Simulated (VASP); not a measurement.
# TaTe (Pm-3m) in VASP: further runs

The runs below take TaTe through relaxation of cell and atoms, with RPBE+D3(BJ), BLYP+D3(BJ).

Everything below comes from runs of VASP 6.6.1. Logs are shortened: lines on timing, memory, paths and dates and some standing lists are left out, and cuts for length are marked.

## (1) The cell of the first run

The structure is cubic, space group Pm-3m (No. 221). The conventional cell has a = 3.617 Å, b = 3.617 Å, c = 3.617 Å, α = 90.00°, β = 90.00°, γ = 90.00°. Within 4.1 Å of Ta (site symmetry m-3m) lie 8 Te at 3.13 Å and 6 Ta at 3.62 Å. Within 4.1 Å of Te (site symmetry m-3m) lie 8 Ta at 3.13 Å and 6 Te at 3.62 Å.

## (2) Relaxation of cell and atoms, RPBE+D3(BJ)

Contents of INCAR:

```
SYSTEM = TaTe
PREC = Accurate
ENCUT = 500
EDIFF = 1E-7
ISMEAR = -1
SIGMA = 0.05
LREAL = .False.
LASPH = .True.
NELM = 120
ALGO = Normal
ISIF = 3
LWAVE = .False.
LCHARG = .False.
GGA = RP
IVDW = 12
IBRION = 2
NSW = 60
EDIFFG = -0.01
GGA_COMPAT = .False.
NELMIN = 4
```

Contents of KPOINTS:

```
Automatic mesh
0
Gamma
  7 7 7
  0 0 0
```

Contents of POSCAR:

```
TaTe
1.0
    3.6169455900      0.0000000000      0.0000000000
    0.0000000000      3.6169455900      0.0000000000
    0.0000000000      0.0000000000      3.6169455900
Ta Te
1 1
Direct
    0.0000000000      0.0000000000      0.0000000000
    0.5000000000      0.5000000000      0.5000000000
```

Potentials or basis: VASP PAW PBE potentials, release 64 (Ta_pv, Te).

The run is started by

```console
> cat potpaw_PBE.64/Ta_pv/POTCAR potpaw_PBE.64/Te/POTCAR > POTCAR
> mpirun -np 1 vasp_std > vasp.out
```

OUTCAR:

```text
SYSTEM = TaTe
   PREC = Accurate
   ENCUT = 500
   EDIFF = 1E-7
   ISMEAR = -1
   LREAL = .False.
   LASPH = .True.
   NELM = 120
   ISIF = 3
   GGA = RP
   IVDW = 12
   IBRION = 2
   NSW = 60
   EDIFFG = -0.01
   NELMIN = 4
 IVDW          = 12

 ion  position               nearest neighbor table
   1  0.000  0.000  0.000-   2 3.13   2 3.13   2 3.13   2 3.13   2 3.13   2 3.13   2 3.13   2 3.13

   2  0.500  0.500  0.500-   1 3.13   1 3.13   1 3.13   1 3.13   1 3.13   1 3.13   1 3.13   1 3.13

  LATTYP: Found a simple cubic cell.
 ALAT       =     3.6169455900

  Lattice vectors:

 A1 = (   3.6169455900,   0.0000000000,   0.0000000000)
 A2 = (   0.0000000000,   3.6169455900,   0.0000000000)
 A3 = (   0.0000000000,   0.0000000000,   3.6169455900)

Analysis of symmetry for initial positions (statically):
=====================================================================
 Subroutine PRICEL returns:
 Original cell was already a primitive cell.

 Routine SETGRP: Setting up the symmetry group for a
 simple cubic supercell.

 Subroutine GETGRP returns: Found 48 space group operations
 (whereof 48 operations were pure point group operations)
 out of a pool of 48 trial point group operations.

The static configuration has the point symmetry O_h .

Analysis of symmetry for dynamics (positions and initial velocities):
=====================================================================
 Subroutine PRICEL returns:
 Original cell was already a primitive cell.

 Routine SETGRP: Setting up the symmetry group for a
 simple cubic supercell.

 Subroutine GETGRP returns: Found 48 space group operations
 (whereof 48 operations were pure point group operations)
 out of a pool of 48 trial point group operations.

The dynamic configuration has the point symmetry O_h .

 Subroutine INISYM returns: Found 48 space group operations
 (whereof 48 operations are pure point group operations),
 and found     1 'primitive' translations

----------------------------------------------------------------------------------------

                                     Primitive cell

  volume of cell :      47.3180

  direct lattice vectors                    reciprocal lattice vectors
     3.616945590  0.000000000  0.000000000     0.276476374  0.000000000  0.000000000
     0.000000000  3.616945590  0.000000000     0.000000000  0.276476374  0.000000000
     0.000000000  0.000000000  3.616945590     0.000000000  0.000000000  0.276476374

  length of vectors
     3.616945590  3.616945590  3.616945590     0.276476374  0.276476374  0.276476374

  position of ions in fractional coordinates (direct lattice)
     0.000000000  0.000000000  0.000000000
     0.500000000  0.500000000  0.500000000

  ion indices of the primitive-cell ions
   primitive index   ion index
                 1           1
                 2           2

----------------------------------------------------------------------------------------

 KPOINTS: Automatic mesh

Automatic generation of k-mesh.
 Grid dimensions read from file:
 generate k-points for:    7    7    7

 Generating k-lattice:

  Cartesian coordinates                     Fractional coordinates (reciprocal lattice)
     0.039496625  0.000000000  0.000000000     0.142857143  0.000000000  0.000000000
     0.000000000  0.039496625  0.000000000     0.000000000  0.142857143  0.000000000
     0.000000000  0.000000000  0.039496625     0.000000000  0.000000000  0.142857143

  Length of vectors
     0.039496625  0.039496625  0.039496625

  Shift w.r.t. Gamma in fractional coordinates (k-lattice)
     0.000000000  0.000000000  0.000000000

 Subroutine IBZKPT returns following result:
 ===========================================

 Found     20 irreducible k-points:

 Following reciprocal coordinates:
            Coordinates               Weight
  0.000000  0.000000  0.000000      1.000000
  0.142857  0.000000  0.000000      6.000000
  0.285714  0.000000  0.000000      6.000000
  0.428571  0.000000  0.000000      6.000000
  0.142857  0.142857  0.000000     12.000000
  0.285714  0.142857  0.000000     24.000000
[... 12 lines left out ...]
  0.428571  0.428571  0.285714     24.000000
  0.428571  0.428571  0.428571      8.000000
   k-points           NKPTS =     20   k-points in BZ     NKDIM =     20   number of bands    NBANDS=     12
   number of dos      NEDOS =    301   number of ions     NIONS =      2
   total plane-waves  NPLWV =  21952
   dimension x,y,z NGX =    28 NGY =   28 NGZ =   28
   dimension x,y,z NGXF=    56 NGYF=   56 NGZF=   56
   ions per type =               1   1
   NGX,Y,Z   is equivalent  to a cutoff of  12.87, 12.87, 12.87 a.u.
   NGXF,Y,Z  is equivalent  to a cutoff of  25.74, 25.74, 25.74 a.u.
 SYSTEM =  TaTe
   PREC   = accura    normal or accurate (medium, high low for compatibility)
   ISTART =      0    job   : 0-new  1-cont  2-samecut
   ICHARG =      2    charge: 1-file 2-atom 10-const
   ISPIN  =      1    spin polarized calculation?
   LNONCOLLINEAR =      F non collinear calculations
   LSORBIT =      F    spin-orbit coupling
   LASPH  =      T    aspherical Exc in radial PAW
   ENCUT  =  500.0 eV  36.75 Ry    6.06 a.u.   6.59  6.59  6.59*2*pi/ulx,y,z
   NELM   =    120;   NELMIN=  4; NELMDL= -5     # of ELM steps
   EDIFF  = 0.1E-06   stopping-criterion for ELM
   LREAL  =      F    real-space projection
   EDIFFG = -.1E-01   stopping-criterion for IOM
   NSW    =     60    number of steps for IOM
   IBRION =      2    ionic relax: 0-MD 1-quasi-New 2-CG
   NFREE  =      1    steps in history (QN), initial steepest desc. (CG)
   ISIF   =      3    stress and relaxation
   ISYM   =      2    0-nonsym 1-usesym 2-fastsym
   POTIM  = 0.5000    time-step for ionic-motion
   TEBEG  =    0.0;   TEEND  =   0.0 temperature during run
   PSTRESS=    0.0 pullay stress
   NELECT =      17.0000    total number of electrons
   NUPDOWN=      -1.0000    fix difference up-down
   EMIN   =  10.00;   EMAX   =-10.00  energy-range for DOS
   EFERMI =   0.00;   METHOD = LEGACY
   ISMEAR =    -1;   SIGMA  =   0.05  broadening in eV -4-tet -1-fermi 0-gaus
   EFERMI_NEDOS =   21; number of points for ismear=-14 and -15
   IALGO  =     38    algorithm
   IMIX   =      4    mixing-type and parameters
     AMIX     =   0.40;   BMIX     =  1.00
     AMIX_MAG =   1.60;   BMIX_MAG =  1.00
  volume/ion in A,a.u.               =      23.66       159.66
  Fermi-wavevector in a.u.,A,eV,Ry     =   1.163811  2.199284 18.428496  1.354456
  Thomas-Fermi vector in A             =   2.300356
   LORBIT       =      0    0 simple, 1 ext, 2 COOP (PROOUT), +10 PAW based schemes
   GGA     = RP    functional components
   LHFCALC =     F    Hartree Fock is set to
   AEXX    =    0.0000 exact exchange contribution
   IVDW    =    12    specifies the selected vdW correction
   LEPSILON=     F    determine dielectric tensor
   LRPA    =     F    only Hartree local field effects (RPA)
 conjugate gradient relaxation of ions
 non-spin polarized calculation
  energy-cutoff  :      500.00
  volume of cell :       47.32
 maximum number of plane-waves:      1225
 NGX is ok and might be reduce to    28
   NGX = 13   NGY = 13   NGZ = 13

--------------------------------------- Ionic step        1  -------------------------------------------

 number of electron      17.0000002 magnetization

 Free energy of the ion-electron system (eV)
  ---------------------------------------------------
  ext. energy  EPLUGINS =         0.00000000
  ---------------------------------------------------
  free energy    TOTEN  =       -13.27651029 eV

  energy without entropy =      -13.25297640  energy(sigma->0) =      -13.26474335

------------------------ aborting loop because EDIFF is reached ----------------------------------------

 Edisp (eV)   -6.58027

 E8    (eV) :    -4.6652

  FORCE on cell =-STRESS in cart. coord.  units (eV):
  Direction    XX          YY          ZZ          XY          YZ          ZX
  --------------------------------------------------------------------------------------
  -------------------------------------------------------------------------------------
  Total     -13.50456   -13.50456   -13.50456     0.00000    -0.00000    -0.00000
  in kB    -457.26202  -457.26202  -457.26202     0.00000    -0.00000    -0.00000
  external pressure =     -457.26 kB  Pullay stress =        0.00 kB
[... 63 lines left out ...]
  energy  without entropy=        8.2000599918  energy(sigma->0) =        8.19875811

--------------------------------------- Ionic step        3  -------------------------------------------

 number of electron      16.9999996 magnetization

 E-fermi :   9.2750     XC(G=0): -11.6096

 val. band max:        9.2005332447   @ k =   0.4286   0.4286   0.1429
 cond. band min:       9.3087047889   @ k =   0.2857   0.1429   0.1429
 fundamental gap:      0.1081715441
 Fermi energy:         9.2750002709

 k-point     1 :       0.0000    0.0000    0.0000
  band No.  band energies     occupation
      1     -25.9247      2.00000
      2     -25.9247      2.00000
      3     -25.9247      2.00000
      4      -5.3037      2.00000
      5       6.5730      2.00000
      6       6.5730      2.00000
      7       7.6980      2.00000
      8       7.6980      2.00000
      9       7.6980      2.00000
     10      10.5105      0.00000
     11      10.5105      0.00000
     12      10.5105      0.00000
[... 316 lines left out ...]
  FREE ENERGIE OF THE ION-ELECTRON SYSTEM (eV)
  ---------------------------------------------------
  free  energy   TOTEN  =       -21.3044040669 eV

  energy  without entropy=      -21.2865900369  energy(sigma->0) =      -21.29549705

[... ionic steps 4 to 7 ...]

--------------------------------------- Ionic step        8  -------------------------------------------

 number of electron      16.9999999 magnetization

------------------------ aborting loop because EDIFF is reached ----------------------------------------

 Edisp (eV)  -10.55755

 E8    (eV) :    -7.5482
[... 69 lines left out ...]
  energy  without entropy=      -22.9325782536  energy(sigma->0) =      -22.93810421

--------------------------------------- Ionic step       10  -------------------------------------------

 number of electron      16.9999999 magnetization

 Free energy of the ion-electron system (eV)
  ---------------------------------------------------
  ext. energy  EPLUGINS =         0.00000000
  ---------------------------------------------------
  free energy    TOTEN  =       -12.46470373 eV

  energy without entropy =      -12.45413569  energy(sigma->0) =      -12.45941971

 E-fermi :  12.9107     XC(G=0): -12.9694

 val. band max:       12.8478069078   @ k =   0.2857   0.1429   0.1429
 cond. band min:      12.9298215692   @ k =   0.1429   0.1429   0.0000
 fundamental gap:      0.0820146614
 Fermi energy:        12.9107099567

 k-point     1 :       0.0000    0.0000    0.0000
  band No.  band energies     occupation
      1     -21.6230      2.00000
      2     -21.6230      2.00000
      3     -21.6230      2.00000
      4      -3.8426      2.00000
      5       8.9455      2.00000
      6       8.9455      2.00000
      7      11.6009      2.00000
      8      11.6009      2.00000
      9      11.6009      2.00000
     10      14.6819      0.00000
     11      14.6819      0.00000
     12      14.6819      0.00000
[... 316 lines left out ...]
  FREE ENERGIE OF THE ION-ELECTRON SYSTEM (eV)
  ---------------------------------------------------
  free  energy   TOTEN  =       -22.9511687713 eV

  energy  without entropy=      -22.9406007320  energy(sigma->0) =      -22.94588475

 reached required accuracy - stopping structural energy minimisation
```

It took 57 s on 1 thread of AMD EPYC 9R14 (Zen 4), shared host; peak memory 0.16 GiB.

Results:

* Free energy: -22.9512 eV
* Relaxed volume: 16.08 Å³/atom
* Relaxed cell: a = 3.180 Å, b = 3.180 Å, c = 3.180 Å, α = 90.00°, β = 90.00°, γ = 90.00°
* Space group after relaxing (to 0.05 Å): Pm-3m (No. 221)
* Energy gained by relaxing: 1547.2 meV/atom
* Ionic steps: 10
* Pressure after relaxing: 0.0 GPa
* Dispersion energy per atom: -5.243 eV

Step by step:
```tsv
step	energy change (eV)	largest force (eV/Å)	pressure (GPa)	volume (Å³)
1	0.0000	0.0000	-45.73	47.32
2	28.0542	0.0000	1117.86	14.50
3	-1.4476	0.0000	-41.74	42.08
4	-2.3049	0.0000	-34.03	38.50
5	-2.9257	0.0000	24.65	29.82
6	-3.0848	0.0000	-4.98	32.77
7	-3.0943	0.0000	-0.48	32.22
8	-3.0932	0.0000	1.82	31.95
9	-3.0868	0.0000	-4.42	32.70
10	-3.0944	0.0000	0.02	32.16
```

Final structure:
```
Ta Te
1.0
     3.18008    0.00000    0.00000
     0.00000    3.18008    0.00000
     0.00000    0.00000    3.18008
Ta Te
1 1
Direct
  0.00000 0.00000 0.00000
  0.50000 0.50000 0.50000
```

Caveat: the volume moved by over 15 % at a fixed basis, so the end points are rough; the PAW data sets were made with another functional, which shifts forces and pressure a little; spin-orbit coupling is left out, which moves the levels of the heavy elements; pairwise dispersion overbinds metals, which lowers pressure and volume.

[end of part 1 of 2]
